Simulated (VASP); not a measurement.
Here is a VASP 6.6.1 calculation.

File INCAR:

```
ALGO = Normal
EDIFF = 1E-6
ENCUT = 500
GGA = PE
GGA_COMPAT = F
ISIF = 2
ISMEAR = 0
LASPH = T
LCHARG = F
LREAL = F
LWAVE = F
NBANDS = 14
NELM = 120
PREC = Accurate
SIGMA = 0.1
```

KPOINTS

```
k-points
0
Gamma
  6 6 4
```

The input POSCAR:

```
HfH3
1.0
    3.4445421133      0.0000000000      0.0000000000
   -1.7222710567      2.9830609745      0.0000000000
    0.0000000000      0.0000000000      3.8300112068
Hf H
1 3
Direct
    0.0000000000      0.0000000000      0.0000000000
    0.3333333333      0.6666666667      0.0000000000
    0.6666666667      0.3333333333      0.0000000000
    0.0000000000      0.0000000000      0.5000000000
```

Potentials or basis: VASP PAW PBE potentials, release 64 (Hf_pv, H).

The run is started by

```bash
$ cat potpaw_PBE.64/Hf_pv/POTCAR potpaw_PBE.64/H/POTCAR > POTCAR
$ mpirun -np 1 vasp_std > vasp.out
```

Problem. What does it give for the band gap on the k mesh?

Solution. Zero (an odd number of electrons rules out a gap without spin polarisation).

Problem. What does it give for the pressure?

Solution. -0.4 GPa.

Stress tensor (GPa, compression positive):
```
-0.22  0.00  0.00
 0.00 -0.22  0.00
 0.00  0.00 -0.64
```

Caveat: the k points lie up to 0.41 Å⁻¹ apart, too coarse for converged energies and pressures of a metal; spin-orbit coupling is left out, which moves the levels of the heavy elements; an odd number of electrons without spin polarisation forces a metal; a magnetic or distorted state may lie lower.

Time and hardware: the PBE single point behind this (4 atoms in its input) took 30 s on one MPI rank of Intel Xeon (Emerald Rapids). The host was shared, so the time is rough.
